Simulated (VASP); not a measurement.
Write the native input for VASP 6.6.1 that does the following.

- Task: single point
- Functional: PBE
- Potentials or basis: VASP PAW PBE potentials, release 64 (Si, C)
- Cutoff: 520 eV
- k mesh: 1 × 1 × 1, shifted
- Occupations: fermi-dirac, width 0.01 eV
- Spin: no spin polarisation
- Dipole correction: no
- Further INCAR settings: LREAL = Auto; ALGO = Normal; EDIFF = 1e-06; NBANDS = 88

The structure of Si16C17 (a cell with a defect) lies in POSCAR:

```
Si16C17
1.0
   -4.3797050000      4.3797050000     -4.3797050000
    4.3797050000      4.3797050000      4.3797050000
    4.3797050000     -4.3797050000     -4.3797050000
Si C
16 17
Direct
   -0.0046106987     -0.0078916274      0.7466236881
   -0.0041595267      0.2363142038      0.4979346782
    0.0786758469      0.5397346397      0.3207395247
   -0.0148899298      0.7278026716     -0.0137875725
    0.2479308538     -0.0126578160      0.4958846543
    0.2505416461      0.2371397160      0.2480693334
    0.2351352431      0.4899708999     -0.0008368144
    0.2489483881      0.7456045556      0.7569134223
    0.4934711356     -0.0108838381      0.2418884377
    0.4795697427      0.2381435508     -0.0149762370
    0.4915377862      0.4912063712      0.7425891698
    0.5167611746      0.7531059740      0.5080327328
    0.7452831869     -0.0028418581     -0.0029079584
    0.7417797546      0.2470903862      0.7360613329
    0.7422316115      0.4916627946      0.4866746733
    0.7382889944      0.7394390718      0.2427252520
   -0.0050737436     -0.0063664105     -0.0032832120
   -0.0073181870      0.2381176358      0.7443470508
    0.0016590158      0.4918039000      0.5090096251
   -0.0185785344      0.7307858634      0.2364134114
    0.2380811036     -0.0145622822      0.7410481985
    0.2428085910      0.2345210465      0.4937677309
    0.2861125350      0.5015246461      0.2694463440
    0.2417452774      0.7405475940     -0.0014937079
    0.4933987563     -0.0128423033      0.4865858545
    0.4959702765      0.2380710573      0.2388842399
    0.4876678909      0.4919202321     -0.0077879675
    0.4964344631      0.7460231911      0.7494664595
    0.7454249773     -0.0072579089      0.2451108008
    0.7085113038      0.2263341937     -0.0381430941
    0.7331944731      0.4915351605      0.7277322331
    0.7554662928      0.7471057982      0.4974306489
   -0.0971741247      0.4413926280      0.0555700669
```

The input as run:

INCAR

```
SYSTEM = Si16C17
ALGO = Normal ; EDIFF = 1E-6
ENCUT = 520 ; GGA = PE
GGA_COMPAT = .FALSE. ; ISIF = 2
ISMEAR = -1 ; LASPH = .TRUE.
LCHARG = .FALSE. ; LREAL = Auto
LWAVE = .FALSE. ; NBANDS = 88
NELM = 120 ; PREC = Accurate
SIGMA = 0.01
```

KPOINTS

```
Automatic mesh
0
Gamma
  1 1 1
  0.25 0.25 0.25
```

Potentials or basis: VASP PAW PBE potentials, release 64 (Si, C).

Launch:

```bash
$ cat potpaw_PBE.64/Si/POTCAR potpaw_PBE.64/C/POTCAR > POTCAR
$ mpirun -np 1 vasp_std > vasp.out
```

Results of the run:

```json
{
 "Pressure": "5.7 GPa",
 "Largest force": "0.026 eV/Å",
 "Band gap on the k mesh": "1.58 eV"
}
```

Caveat: the k points lie up to 1.01 Å⁻¹ apart, too coarse for converged energies, forces and pressures.

It took 51 s on 1 thread of Intel Xeon 8481C, on a shared host, peak memory 0.39 GiB.
